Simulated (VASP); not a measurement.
# CaO (I-4m2) in VASP: notebook

The runs below take CaO through single point, with HSE06, PBE.

Everything below comes from runs of VASP 6.6.1. Logs are shortened: lines on timing, memory, paths and dates and some standing lists are left out, and cuts for length are marked.

## 1. The cell of the first run

It takes space group I-4m2 (No. 119, tetragonal). The conventional cell has a = 3.639 Å, b = 3.639 Å, c = 5.213 Å, α = 90.00°, β = 90.00°, γ = 90.00°. Within 3.0 Å of Ca (site symmetry -4m2) lie 4 O at 2.24 Å. O (site symmetry -4m2) has 4 Ca at 2.24 Å within 3.0 Å.

## 2. Single point, HSE06 (biaxial xy strain -1.3%)

Contents of POSCAR:

```
CaO
1.0
    0.0000000000      2.5728442290      2.6067317416
    2.5728442290      0.0000000000      2.6067317416
    2.5728442290      2.5728442290      0.0000000000
Ca O
1 1
Direct
    0.0000000000      0.0000000000      0.0000000000
    0.2500000000      0.2500000000      0.2500000000
```

Contents of INCAR.step1:

```
ALGO = Normal
EDIFF = 1E-5
ENCUT = 520
GGA = PE
ISIF = 2
ISMEAR = 0
LASPH = True
LREAL = False
LWAVE = True
NBANDS = 15
NELM = 100
PREC = Accurate
SIGMA = 0.01
```

Contents of INCAR.step2:

```
ALGO = Normal
EDIFF = 1E-6
ENCUT = 520
GGA = PE
HFSCREEN = 0.2079
ISIF = 2
ISMEAR = 0
ISTART = 1
LASPH = True
LCHARG = True
LELF = True
LHFCALC = True
LREAL = False
LVHAR = True
LWAVE = False
NBANDS = 15
NELM = 100
PREC = Accurate
PRECFOCK = Normal
SIGMA = 0.01
```

Contents of KPOINTS:

```
k-points
0
Gamma
  6 6 6
```

Potentials or basis: VASP PAW PBE potentials, release 64 (Ca_sv, O).

Launch:

```sh
$ cat potpaw_PBE.64/Ca_sv/POTCAR potpaw_PBE.64/O/POTCAR > POTCAR
$ cp INCAR.step1 INCAR
$ mpirun -np 1 vasp_std > vasp.out
$ cp INCAR.step2 INCAR
$ mpirun -np 1 vasp_std > vasp.out
```

OUTCAR:

```text
EDIFF = 1E-6
   ENCUT = 520
   GGA = PE
   HFSCREEN = 0.2079
   ISIF = 2
   ISMEAR = 0
   ISTART = 1
   LASPH = True
   LHFCALC = True
   LREAL = False
   NELM = 100
   PREC = Accurate
   PRECFOCK = Normal

 ion  position               nearest neighbor table
   1  0.000  0.000  0.000-   2 2.24   2 2.24   2 2.24   2 2.24
   2  0.250  0.250  0.250-   1 2.24   1 2.24   1 2.24   1 2.24

  LATTYP: Found a body centered tetragonal cell.
 ALAT       =     3.6385512025
 C/A-ratio  =     1.4328404887

  Lattice vectors:

 A1 = (  -2.5728442290,   0.0000000000,   2.6067317416)
 A2 = (   2.5728442290,   0.0000000000,   2.6067317416)
 A3 = (   0.0000000000,   2.5728442290,  -2.6067317416)

Analysis of symmetry for initial positions (statically):
=====================================================================
 Subroutine PRICEL returns:
 Original cell was already a primitive cell.

 Routine SETGRP: Setting up the symmetry group for a
 body centered tetragonal supercell.

 Subroutine GETGRP returns: Found  8 space group operations
 (whereof  8 operations were pure point group operations)
 out of a pool of 16 trial point group operations.

The static configuration has the point symmetry D_2d.

Analysis of symmetry for dynamics (positions and initial velocities):
=====================================================================
 Subroutine PRICEL returns:
 Original cell was already a primitive cell.

 Routine SETGRP: Setting up the symmetry group for a
 body centered tetragonal supercell.

 Subroutine GETGRP returns: Found  8 space group operations
 (whereof  8 operations were pure point group operations)
 out of a pool of 16 trial point group operations.

The dynamic configuration has the point symmetry D_2d.

 Subroutine INISYM returns: Found  8 space group operations
 (whereof  8 operations are pure point group operations),
 and found     1 'primitive' translations

----------------------------------------------------------------------------------------

                                     Primitive cell

  volume of cell :      34.5107

  direct lattice vectors                    reciprocal lattice vectors
     0.000000000  2.572844229  2.606731742    -0.194337455  0.194337455  0.191811068
[... 102 lines left out ...]
   EFERMI_NEDOS =   21; number of points for ismear=-14 and -15
   IALGO  =     38    algorithm
   IMIX   =      1    mixing-type and parameters
     AMIX     =   0.40;   BMIX     =  1.00
     AMIX_MAG =   1.60;   BMIX_MAG =  1.00
  volume/ion in A,a.u.               =      17.26       116.44
  Fermi-wavevector in a.u.,A,eV,Ry     =   1.267060  2.394395 21.843338  1.605440
  Thomas-Fermi vector in A             =   2.400228
   LORBIT       =      0    0 simple, 1 ext, 2 COOP (PROOUT), +10 PAW based schemes
   GGA     = PE    functional components
   LHFCALC =     T    Hartree Fock is set to
   PRECFOCK=normal    Normal, Fast or Accurate (Low or Medium for compatibility)
   ENCUT4O =  -1.0   cutoff for four orbital integrals eV
   NKREDX  =     1    reduce k-point grid by
   NKREDY  =     1    reduce k-point grid by
   NKREDZ  =     1    reduce k-point grid by
   AEXX    =    0.2500 exact exchange contribution
   HFSCREEN=    0.2079 screening length (either q_TF or 0.3 A-1)
   HFSCREENC=   0.2079 screening length for correlation (either q_TF or 0.3 A-1)
   ENCUTFOCK=  -1.0 apply spherical cutoff to Coloumb kernel
   IVDW    =     0    specifies the selected vdW correction
   LEPSILON=     F    determine dielectric tensor
   LRPA    =     F    only Hartree local field effects (RPA)
 non-spin polarized calculation
 Gauss-broadening in eV      SIGMA  =   0.01
  energy-cutoff  :      520.00
  volume of cell :       34.51
 maximum number of plane-waves:       942
  NGX = 24; NGY = 24; NGZ = 24

 number of electron      15.9999998 magnetization

 Free energy of the ion-electron system (eV)
  ---------------------------------------------------
  ext. energy  EPLUGINS =         0.00000000
  ---------------------------------------------------
  free energy    TOTEN  =       -14.43935813 eV

  energy without entropy =      -14.43935813  energy(sigma->0) =      -14.43935813

 E-fermi :  -0.2650     XC(G=0):  -7.5585

 val. band max:       -0.4523698783   @ k =   0.5000   0.5000   0.0000
 cond. band min:       4.3472501040   @ k =   0.0000   0.0000   0.0000
 fundamental gap:      4.7996199823
 Fermi energy:        -0.2649932289

 k-point     1 :       0.0000    0.0000    0.0000
  band No.  band energies     occupation
      1     -40.0216      2.00000
      2     -19.4841      2.00000
      3     -19.4841      2.00000
      4     -19.4813      2.00000
      5     -16.7441      2.00000
      6      -1.1494      2.00000
      7      -1.1370      2.00000
      8      -1.1370      2.00000
      9       4.3473      0.00000
     10       9.7034      0.00000
     11       9.8200      0.00000
     12      11.4380      0.00000
     13      11.5695      0.00000
     14      11.5695      0.00000
[... 401 lines left out ...]
      2     -20.4420      2.00000
      3     -19.6873      2.00000
      4     -19.6273      2.00000
      5     -15.6650      2.00000
      6      -1.8127      2.00000
      7      -0.6578      2.00000
      8      -0.5716      2.00000
      9       6.3200      0.00000
     10       8.0759      0.00000
     11      10.4157      0.00000
     12      11.5159      0.00000
     13      11.5569      0.00000
     14      12.8275      0.00000
     15      15.4155      0.00000

 [... further k-points ...]

------------------------ aborting loop because EDIFF is reached ----------------------------------------

  FORCE on cell =-STRESS in cart. coord.  units (eV):
  Direction    XX          YY          ZZ          XY          YZ          ZX
  --------------------------------------------------------------------------------------
  -------------------------------------------------------------------------------------
  Total        0.6470178      0.6470178      0.6063490      0.0000000      0.0000000      0.0000000
  in kB       30.0381732     30.0381732     28.1500988      0.0000000      0.0000000      0.0000000
  external PRESSURE =      29.4088151 kB  Pullay stress =       0.0000000 kB

 VOLUME and BASIS-vectors are now :
 -----------------------------------------------------------------------------
  energy-cutoff  :      520.00
  volume of cell :       34.51
      direct lattice vectors                 reciprocal lattice vectors
     0.000000000  2.572844229  2.606731742    -0.194337455  0.194337455  0.191811068
     2.572844229  0.000000000  2.606731742     0.194337455 -0.194337455  0.191811068
     2.572844229  2.572844229  0.000000000     0.194337455  0.194337455 -0.191811068

 POSITION                                       TOTAL-FORCE (eV/Angst)
 -----------------------------------------------------------------------------------
      0.00000      0.00000      0.00000        -0.000000     -0.000000     -0.000000
      1.28642      1.28642      1.30337         0.000000      0.000000      0.000000
 -----------------------------------------------------------------------------------
    total drift:                               -0.000000      0.000000     -0.000000

  FREE ENERGIE OF THE ION-ELECTRON SYSTEM (eV)
  ---------------------------------------------------
  free  energy   TOTEN  =       -14.4393581256 eV

  energy  without entropy=      -14.4393581256  energy(sigma->0) =      -14.43935813
```

OUTCAR.step1:

```text
EDIFF = 1E-5
   ENCUT = 520
   GGA = PE
   ISIF = 2
   ISMEAR = 0
[... 654 lines left out ...]
 -----------------------------------------------------------------------------------
      0.00000      0.00000      0.00000         0.000000      0.000000      0.000000
      1.28642      1.28642      1.30337        -0.000000     -0.000000     -0.000000
 -----------------------------------------------------------------------------------
    total drift:                                0.000000      0.000000     -0.000000

  FREE ENERGIE OF THE ION-ELECTRON SYSTEM (eV)
  ---------------------------------------------------
  free  energy   TOTEN  =       -12.4207887150 eV

  energy  without entropy=      -12.4207887150  energy(sigma->0) =      -12.42078872
```

Wall time 2.1 h (1 thread of AMD EPYC 7R43 (Zen 3), shared host); peak memory 0.24 GiB.

Results:

* Free energy: -14.4394 eV
* Pressure: 2.9 GPa
* Band gap on the k mesh: 4.80 eV (least direct gap 5.48 eV)

Caveat: the cell differs from its parent crystal (biaxial xy strain -1.3%); the structure was generated, so it needn't be the stable form of CaO; the PAW data sets were made with another functional, which shifts forces and pressure a little. A k mesh can miss the band edges.

## 3. Single point, PBE (biaxial xy strain -1.3%)

Contents of INCAR:

```
SYSTEM = CaO
PREC     = Accurate       ! precision mode
ENCUT    = 520            ! plane-wave cutoff, eV
EDIFF    = 1E-6           ! SCF threshold, eV
ISMEAR   = -1             ! smearing method
SIGMA    = 0.02           ! smearing width, eV
LREAL    = .False.        ! projectors in reciprocal space
LASPH    = .True.         ! aspherical terms in the spheres
NELM     = 100            ! most SCF steps
ALGO     = Normal         ! electronic algorithm
ISIF     = 2              ! what is computed and relaxed
LWAVE    = .False.        ! write WAVECAR
LCHARG   = .False.        ! write CHGCAR
GGA      = PE             ! functional
NBANDS   = 15             ! bands
```

Contents of KPOINTS:

```
regular mesh
0
Gamma
  8 8 8
  0 0 0
```

POSCAR is that of step 2.

Potentials or basis: VASP PAW PBE potentials, release 64 (Ca_sv, O).

Launch:

```sh
$ cat potpaw_PBE.64/Ca_sv/POTCAR potpaw_PBE.64/O/POTCAR > POTCAR
$ mpirun -np 1 vasp_std > vasp.out
```

Run time: 30 s. Hardware: 1 thread of Intel Xeon Platinum 8488C (Sapphire Rapids), shared host; peak memory 0.17 GiB.

The run converged. Its results:

```yaml
Free_energy: -12.4208 eV
Pressure: 4.1 GPa
Band_gap_on_the_k_mesh: 3.41 eV (least direct gap 4.09 eV)
```

Stress tensor (GPa, compression positive):
```
4.19 0.00 0.00
0.00 4.19 0.00
0.00 0.00 4.03
```

Levels at points of the mesh, in eV from the valence-band top:
```csv
k point,band 5,band 6,band 7,band 8,band 9,band 10,band 11,band 12
"(0.00, 0.00, 0.00)",-14.85,-0.69,-0.68,-0.68,3.41,8.02,8.12,9.69
"(0.50, 0.00, 0.00)",-14.13,-1.02,-0.42,-0.39,6.21,7.97,7.99,8.37
"(0.50, 0.50, 0.00)",-13.89,-1.50,0.00,0.00,4.94,6.68,9.15,9.48
"(0.50, 0.00, 0.50)",-13.92,-1.50,-0.02,-0.02,4.99,6.71,9.15,9.47
```

Caveat: the cell differs from its parent crystal (biaxial xy strain -1.3%); the cell stands under pressure; the structure was generated, so it needn't be the stable form of CaO. A k mesh can miss the band edges.
